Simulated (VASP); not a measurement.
# FeS2 (Pnnm) in VASP: a series of runs, part 2 of 2

VASP 6.6.1. Earlier steps stand in the parts before.

### 3 Single point, PBE+U, collinear spin, zero start

Input file INCAR:

```
PREC     = Accurate       # precision mode
ENCUT    = 600            # plane-wave cutoff, eV
EDIFF    = 1E-6           # SCF threshold, eV
ISMEAR   = -1             # smearing method
SIGMA    = 0.05           # smearing width, eV
LREAL    = False          # projectors in reciprocal space
LASPH    = True           # aspherical terms in the spheres
NELM     = 200            # most SCF steps
ALGO     = Normal         # electronic algorithm
ISIF     = 2              # what is computed and relaxed
LWAVE    = False          # write WAVECAR
LCHARG   = True           # write CHGCAR
ISPIN    = 2              # spin polarisation
MAGMOM   = 0 0 0 0 0 0    # initial moments
LORBIT   = 11             # projections on sites
LMAXMIX  = 4              # l up to which the mixer works
LDAU     = True           # DFT+U
LDAUTYPE = 2            
LDAUL    = 2 -1           # shell
LDAUU    = 5.3 0          # U, eV
LDAUJ    = 0 0          
LDAUPRINT= 1            
GGA      = PE             # functional
LELF     = True           # ELF
LVHAR    = True         
NBANDS   = 33             # bands
GGA_COMPAT= False
```

Input file KPOINTS:

```
Automatic mesh
0
Gamma
  5 4 7
```

Input file POSCAR:

```
FeS2
1.0
    4.4474000000      0.0000000000      0.0000000000
    0.0000000000      5.4287000000      0.0000000000
    0.0000000000      0.0000000000      3.3852000000
Fe S
2 4
Direct
    0.0000000000      0.0000000000      0.0000000000
    0.5000000000      0.5000000000      0.5000000000
    0.1999000000      0.3780400000      0.0000000000
    0.8001000000      0.6219600000      0.0000000000
    0.6999000000      0.1219600000      0.5000000000
    0.3001000000      0.8780400000      0.5000000000
```

Potentials or basis: VASP PAW PBE potentials, release 64 (Fe, S).

Started as:

```console
cat potpaw_PBE.64/Fe/POTCAR potpaw_PBE.64/S/POTCAR > POTCAR
mpirun -np 1 vasp_std > vasp.out
```

OUTCAR:

```text
PREC = Accurate
   ENCUT = 600
   EDIFF = 1E-6
   ISMEAR = -1
   LREAL = False
   LASPH = True
   NELM = 200
   ISIF = 2
   ISPIN = 2
   LORBIT = 11
   GGA = PE

 ion  position               nearest neighbor table
   1  0.000  0.000  0.000-   3 2.24   4 2.24   5 2.25   6 2.25   5 2.25   6 2.25
   2  0.500  0.500  0.500-   5 2.24   6 2.24   3 2.25   4 2.25   3 2.25   4 2.25
   3  0.200  0.378  0.000-   4 2.22   1 2.24   2 2.25   2 2.25
   4  0.800  0.622  0.000-   3 2.22   1 2.24   2 2.25   2 2.25
   5  0.700  0.122  0.500-   6 2.22   2 2.24   1 2.25   1 2.25
   6  0.300  0.878  0.500-   5 2.22   2 2.24   1 2.25   1 2.25

  LATTYP: Found a simple orthorhombic cell.
 ALAT       =     3.3852000000
 B/A-ratio  =     1.3137776202
 C/A-ratio  =     1.6036570956

  Lattice vectors:

 A1 = (   0.0000000000,   0.0000000000,   3.3852000000)
 A2 = (   4.4474000000,   0.0000000000,   0.0000000000)
 A3 = (   0.0000000000,   5.4287000000,   0.0000000000)

Analysis of symmetry for initial positions (statically):
=====================================================================
 Subroutine PRICEL returns:
 Original cell was already a primitive cell.

 Routine SETGRP: Setting up the symmetry group for a
 simple orthorhombic supercell.

 Subroutine GETGRP returns: Found  8 space group operations
 (whereof  4 operations were pure point group operations)
 out of a pool of  8 trial point group operations.

The static configuration has the point symmetry C_2h.
 The point group associated with its full space group is D_2h.

Analysis of symmetry for dynamics (positions and initial velocities):
=====================================================================
 Subroutine PRICEL returns:
 Original cell was already a primitive cell.

 Routine SETGRP: Setting up the symmetry group for a
 simple orthorhombic supercell.

 Subroutine GETGRP returns: Found  8 space group operations
 (whereof  4 operations were pure point group operations)
[... 243 lines left out ...]

  energy without entropy =      -26.75650590  energy(sigma->0) =      -26.75650591

 E-fermi :   8.0598     XC(G=0): -11.6518

 val. band max:        7.3247467303   @ k =   0.4000   0.0000   0.0000
 cond. band min:       8.8116880980   @ k =   0.0000   0.2500   0.0000
 fundamental gap:      1.4869413677
 Fermi energy:         8.0597949880

 spin component 1

 k-point     1 :       0.0000    0.0000    0.0000
  band No.  band energies     occupation
      1      -9.0531      1.00000
      2      -6.7814      1.00000
      3      -4.7183      1.00000
      4      -4.0031      1.00000
      5      -0.0328      1.00000
      6       1.6344      1.00000
[... 1673 lines left out ...]
     31      16.2987      0.00000
     32      16.6019      0.00000

 [... further k-points ...]

 [bands above 32 left out]

------------------------ aborting loop because EDIFF is reached ----------------------------------------

  FORCE on cell =-STRESS in cart. coord.  units (eV):
  Direction    XX          YY          ZZ          XY          YZ          ZX
  --------------------------------------------------------------------------------------
  -------------------------------------------------------------------------------------
  Total        2.3175451      3.4194866      4.9215272     -0.0000000      0.0000000      0.0000000
  in kB       45.4310115     67.0324537     96.4770697     -0.0000000      0.0000000      0.0000000
  external PRESSURE =      69.6468450 kB  Pullay stress =       0.0000000 kB

 VOLUME and BASIS-vectors are now :
 -----------------------------------------------------------------------------
  energy-cutoff  :      600.00
  volume of cell :       81.73
      direct lattice vectors                 reciprocal lattice vectors
     4.447400000  0.000000000  0.000000000     0.224850474  0.000000000  0.000000000
     0.000000000  5.428700000  0.000000000     0.000000000  0.184206164  0.000000000
     0.000000000  0.000000000  3.385200000     0.000000000  0.000000000  0.295403521

 POSITION                                       TOTAL-FORCE (eV/Angst)
 -----------------------------------------------------------------------------------
      0.00000      0.00000      0.00000         0.000000      0.000000      0.000000
      2.22370      2.71435      1.69260         0.000000      0.000000      0.000000
      0.88904      2.05227      0.00000        -0.844720      0.523724     -0.000000
      3.55836      3.37643      0.00000         0.844720     -0.523724      0.000000
      3.11274      0.66208      1.69260        -0.844720     -0.523724     -0.000000
      1.33466      4.76662      1.69260         0.844720      0.523724      0.000000
 -----------------------------------------------------------------------------------
    total drift:                                0.000000      0.000000      0.000000

  FREE ENERGIE OF THE ION-ELECTRON SYSTEM (eV)
  ---------------------------------------------------
  free  energy   TOTEN  =       -26.7565059167 eV

  energy  without entropy=      -26.7565058977  energy(sigma->0) =      -26.75650591

 total charge

# of ion       s       p       d       tot
------------------------------------------
    1        0.426   0.635   6.600   7.660
    2        0.426   0.635   6.600   7.660
    3        1.344   2.342   0.000   3.686
    4        1.344   2.342   0.000   3.686
    5        1.344   2.342   0.000   3.686
    6        1.344   2.342   0.000   3.686
--------------------------------------------------
tot          6.226  10.638  13.199  30.063

 magnetization (x)

# of ion       s       p       d       tot
------------------------------------------
    1        0.000  -0.000  -0.000   0.000
    2        0.000  -0.000  -0.000   0.000
    3       -0.000  -0.000   0.000  -0.000
    4       -0.000  -0.000   0.000  -0.000
    5       -0.000  -0.000   0.000  -0.000
    6       -0.000  -0.000   0.000  -0.000
--------------------------------------------------
tot         -0.000  -0.000  -0.000  -0.000
```

stdout:

```text
POSCAR found type information on POSCAR FeS
 POSCAR found :  2 types and       6 ions
 scaLAPACK will be used
 LDA part: xc-table for (Slater+PW92), standard interpolation
 POSCAR, INCAR and KPOINTS ok, starting setup
 FFT: planning ... GRIDC
 FFT: planning ... GRID_SOFT
 FFT: planning ... GRID
 WAVECAR not read
 entering main loop
```

Run time: 6.4 min. Hardware: 1 thread of Oxide Virtual Turin-like, shared host; peak memory 0.32 GiB.

What came out:

- Free energy: -26.7565 eV
- Pressure: 7.0 GPa
- Largest force: 0.994 eV/Å
- Band gap on the k mesh: 1.49 eV (least direct gap 2.11 eV)
- Net moment: 0.00 μB per cell
- Valence electrons inside the program's atomic spheres: Fe 7.66; S 3.69

Forces in eV/Å, atoms in the order of the input:
```
Fe   0.000  0.000  0.000
Fe   0.000  0.000  0.000
S   -0.845  0.524  0.000
S    0.845 -0.524  0.000
S   -0.845 -0.524  0.000
S    0.845  0.524  0.000
```

Stress tensor (GPa, compression positive):
```
4.54 0.00 0.00
0.00 6.70 0.00
0.00 0.00 9.65
```

Levels at points of the mesh, in eV from the valence-band top:
Spin up:
```csv
k point,band 18,band 19,band 20,band 21,band 22,band 23
"(0.00, 0.00, 0.00)",-1.39,-1.13,-0.94,1.67,2.25,3.21
"(0.00, 0.50, 0.00)",-1.54,-1.05,-1.05,1.54,1.54,3.10
```
Spin down:
| k point | band 17 | band 18 | band 19 | band 20 | band 21 | band 22 | band 23 | band 24 |
| --- | --- | --- | --- | --- | --- | --- | --- | --- |
| (0.00, 0.00, 0.00) | -1.46 | -1.39 | -1.13 | -0.94 | 1.67 | 2.25 | 3.21 | 3.85 |
| (0.00, 0.50, 0.00) | -1.54 | -1.54 | -1.05 | -1.05 | 1.54 | 1.54 | 3.10 | 3.10 |

Eigenvalues of the final occupation matrices:
```csv
site,spin,trace,eigenvalues
site 1 d,1,3.32,0.31 0.35 0.86 0.87 0.92
site 1 d,2,3.32,0.31 0.35 0.86 0.87 0.92
site 2 d,1,3.32,0.31 0.35 0.86 0.87 0.92
site 2 d,2,3.32,0.31 0.35 0.86 0.87 0.92
```

Caveat: the stress differs along the axes, from 5 to 10 GPa; no moment was typed at the start, so none could form.

### 4 Single point, PBE+U, collinear spin

Input file INCAR:

```
SYSTEM = FeS2
PREC = Accurate
ENCUT = 600
EDIFF = 1E-6
ISMEAR = -1
SIGMA = 0.05
LREAL = .FALSE.
LASPH = .TRUE.
NELM = 200
ALGO = Normal
ISIF = 2
LWAVE = .FALSE.
LCHARG = .FALSE.
ISPIN = 2
MAGMOM = 3.24 2.38 -0.04 -0.04 -0.05 -0.05
LORBIT = 11
LMAXMIX = 4
LDAU = .TRUE.
LDAUTYPE = 2
LDAUL = 2 -1
LDAUU = 5.3 0
LDAUJ = 0 0
LDAUPRINT = 1
GGA = PE
ISYM = 0
NBANDS = 33
GGA_COMPAT = .FALSE.
```

Input file KPOINTS:

```
Automatic mesh
0
G
  5 4 7
  0 0 0
```

POSCAR is that of step 3.

Potentials or basis: VASP PAW PBE potentials, release 64 (Fe, S).

Started as:

```console
cat potpaw_PBE.64/Fe/POTCAR potpaw_PBE.64/S/POTCAR > POTCAR
mpirun -np 1 vasp_std > vasp.out
```

OUTCAR:

```text
SYSTEM = FeS2
   PREC = Accurate
   ENCUT = 600
   EDIFF = 1E-6
   ISMEAR = -1
   LREAL = .FALSE.
   LASPH = .TRUE.
   NELM = 200
   ISIF = 2
   ISPIN = 2
   LORBIT = 11
   GGA = PE
   ISYM = 0

 ion  position               nearest neighbor table
   1  0.000  0.000  0.000-   3 2.24   4 2.24   5 2.25   6 2.25   5 2.25   6 2.25
   2  0.500  0.500  0.500-   5 2.24   6 2.24   3 2.25   4 2.25   3 2.25   4 2.25
   3  0.200  0.378  0.000-   4 2.22   1 2.24   2 2.25   2 2.25
   4  0.800  0.622  0.000-   3 2.22   1 2.24   2 2.25   2 2.25
   5  0.700  0.122  0.500-   6 2.22   2 2.24   1 2.25   1 2.25
   6  0.300  0.878  0.500-   5 2.22   2 2.24   1 2.25   1 2.25

IMPORTANT INFORMATION: All symmetrisations will be switched off!
NOSYMM: (Re-)initialisation of all symmetry stuff for point group C_1.

----------------------------------------------------------------------------------------

                                     Primitive cell

  volume of cell :      81.7309

  direct lattice vectors                    reciprocal lattice vectors
     4.447400000  0.000000000  0.000000000     0.224850474  0.000000000  0.000000000
     0.000000000  5.428700000  0.000000000     0.000000000  0.184206164  0.000000000
     0.000000000  0.000000000  3.385200000     0.000000000  0.000000000  0.295403521

  length of vectors
     4.447400000  5.428700000  3.385200000     0.224850474  0.184206164  0.295403521

  position of ions in fractional coordinates (direct lattice)
     0.000000000  0.000000000  0.000000000
     0.500000000  0.500000000  0.500000000
     0.199900000  0.378040000  0.000000000
     0.800100000  0.621960000  0.000000000
     0.699900000  0.121960000  0.500000000
     0.300100000  0.878040000  0.500000000

  ion indices of the primitive-cell ions
   primitive index   ion index
                 1           1
                 2           2
                 3           3
                 4           4
                 5           5
                 6           6

----------------------------------------------------------------------------------------

[... 189 lines left out ...]
 cond. band min:       8.4910653583   @ k =   0.4000   0.2500   0.2857
 fundamental gap:      0.0093854684
 Fermi energy:         8.4888319883

 spin component 1

 k-point     1 :       0.0000    0.0000    0.0000
  band No.  band energies     occupation
      1      -8.8965      1.00000
      2      -6.7324      1.00000
      3      -4.5339      1.00000
      4      -3.8085      1.00000
      5      -0.3799      1.00000
      6       0.6763      1.00000
[... 1673 lines left out ...]
     31      16.0480      0.00000
     32      17.0067      0.00000

 [... further k-points ...]

 [bands above 32 left out]

------------------------ aborting loop because EDIFF is reached ----------------------------------------

  FORCE on cell =-STRESS in cart. coord.  units (eV):
  Direction    XX          YY          ZZ          XY          YZ          ZX
  --------------------------------------------------------------------------------------
  -------------------------------------------------------------------------------------
  Total       13.4449672     13.4160603     14.9610057      1.4816432      0.0000154     -0.0000159
  in kB      263.5627094    262.9960454    293.2817276     29.0447640      0.0003021     -0.0003111
  external PRESSURE =     273.2801608 kB  Pullay stress =       0.0000000 kB

 VOLUME and BASIS-vectors are now :
 -----------------------------------------------------------------------------
  energy-cutoff  :      600.00
  volume of cell :       81.73
      direct lattice vectors                 reciprocal lattice vectors
     4.447400000  0.000000000  0.000000000     0.224850474  0.000000000  0.000000000
     0.000000000  5.428700000  0.000000000     0.000000000  0.184206164  0.000000000
     0.000000000  0.000000000  3.385200000     0.000000000  0.000000000  0.295403521

 POSITION                                       TOTAL-FORCE (eV/Angst)
 -----------------------------------------------------------------------------------
      0.00000      0.00000      0.00000         0.000000     -0.000000      0.000000
      2.22370      2.71435      1.69260         0.000000     -0.000000      0.000000
      0.88904      2.05227      0.00000        -1.623004      1.221201     -0.000005
      3.55836      3.37643      0.00000         1.623005     -1.221200      0.000004
      3.11274      0.66208      1.69260        -1.815814      0.172908     -0.000005
      1.33466      4.76662      1.69260         1.815813     -0.172908      0.000005
 -----------------------------------------------------------------------------------
    total drift:                                0.000000      0.000000     -0.000001

  FREE ENERGIE OF THE ION-ELECTRON SYSTEM (eV)
  ---------------------------------------------------
  free  energy   TOTEN  =       -26.4279265493 eV

  energy  without entropy=      -26.4137227163  energy(sigma->0) =      -26.42082463

 total charge

# of ion       s       p       d       tot
------------------------------------------
    1        0.448   0.670   6.379   7.497
    2        0.428   0.634   6.554   7.616
    3        1.364   2.357   0.000   3.720
    4        1.364   2.357   0.000   3.720
    5        1.364   2.364   0.000   3.728
    6        1.364   2.364   0.000   3.728
--------------------------------------------------
tot          6.332  10.744  12.934  30.009

 magnetization (x)

# of ion       s       p       d       tot
------------------------------------------
    1        0.025   0.028   3.216   3.269
    2        0.021   0.028   2.323   2.371
    3        0.015  -0.063   0.000  -0.047
    4        0.015  -0.063   0.000  -0.047
    5        0.013  -0.071   0.000  -0.057
    6        0.013  -0.071   0.000  -0.057
--------------------------------------------------
tot          0.102  -0.210   5.539   5.431
```

Wall time 21 min (1 thread of Oxide Virtual Turin-like, shared host); peak memory 0.44 GiB.

Results:

```yaml
Free_energy: -26.4279 eV
Pressure: 27.3 GPa
Largest_force: 2.031 eV/Å
Net_moment: 5.38 μB per cell
Site_moments: Fe +3.27, +2.37; S -0.05, -0.06 (each value once) μB
Valence_electrons_inside_the_program's_atomic_spheres: Fe 7.50, 7.62; S 3.72, 3.73 (each value once)
```

Forces on the atoms (eV/Å):
```
Fe   0.000  0.000  0.000
Fe   0.000  0.000  0.000
S   -1.623  1.221  0.000
S    1.623 -1.221  0.000
S   -1.816  0.173  0.000
S    1.816 -0.173  0.000
```

Levels at points of the mesh, in eV from the Fermi level:
Spin up:
| k point | band 19 | band 20 | band 21 | band 22 | band 23 | band 24 | band 25 | band 26 | band 27 | band 28 |
| --- | --- | --- | --- | --- | --- | --- | --- | --- | --- | --- |
| (0.00, 0.00, 0.00) | -3.41 | -2.15 | -1.63 | 0.70 | 0.73 | 1.20 | 1.31 | 2.31 | 3.55 | 5.13 |
| (0.00, 0.50, 0.00) | -3.16 | -2.73 | -1.47 | -0.52 | 0.74 | 0.90 | 1.10 | 1.21 | 4.90 | 5.07 |
Spin down:
```csv
k point,band 15,band 16,band 17,band 18,band 19,band 20
"(0.00, 0.00, 0.00)",-2.12,-1.68,-1.25,0.16,0.68,1.05
"(0.00, 0.50, 0.00)",-2.26,-1.94,-1.45,0.68,0.89,1.26
```

Eigenvalues of the final occupation matrices:
```csv
site,spin,trace,eigenvalues
site 1 d,1,4.82,0.93 0.95 0.96 0.99 1.00
site 1 d,2,1.60,0.04 0.12 0.27 0.33 0.84
site 2 d,1,4.46,0.75 0.91 0.91 0.94 0.95
site 2 d,2,2.13,0.03 0.21 0.24 0.82 0.84
```

Caveat: the cell stands under pressure; forces of over 1 eV/Å act on the atoms, so gaps and moduli don't describe the material at rest.

### 5 Overview

```tsv
spin	gap on the mesh (eV)	pressure (GPa)	moment (μB)	largest force (eV/Å)
collinear, ferromagnetic start	none	34.0	6.75	1.95
collinear, zero start	1.49	7.0	0.00	0.99
collinear	none	27.3	5.38	2.03
```

Alike in all rows: task single point; level PBE+U; potentials or basis VASP PAW PBE potentials, release 64 (Fe, S); Fe d U = 5.3 eV; cell as given; k mesh 5 × 4 × 7; cutoff (eV) 600; smearing fermi-dirac 0.05 eV.

Caveats: the cell stands under pressure (at least some runs); forces of over 1 eV/Å act on the atoms, so gaps and moduli don't describe the material at rest (at least some runs); the run started ferromagnetic, and an antiferromagnetic order may lie lower in energy (at least some runs); the stress differs along the axes, from 5 to 10 GPa (at least some runs); no moment was typed at the start, so none could form (at least some runs).

Absolute energies hang on the potentials; compare differences alone.
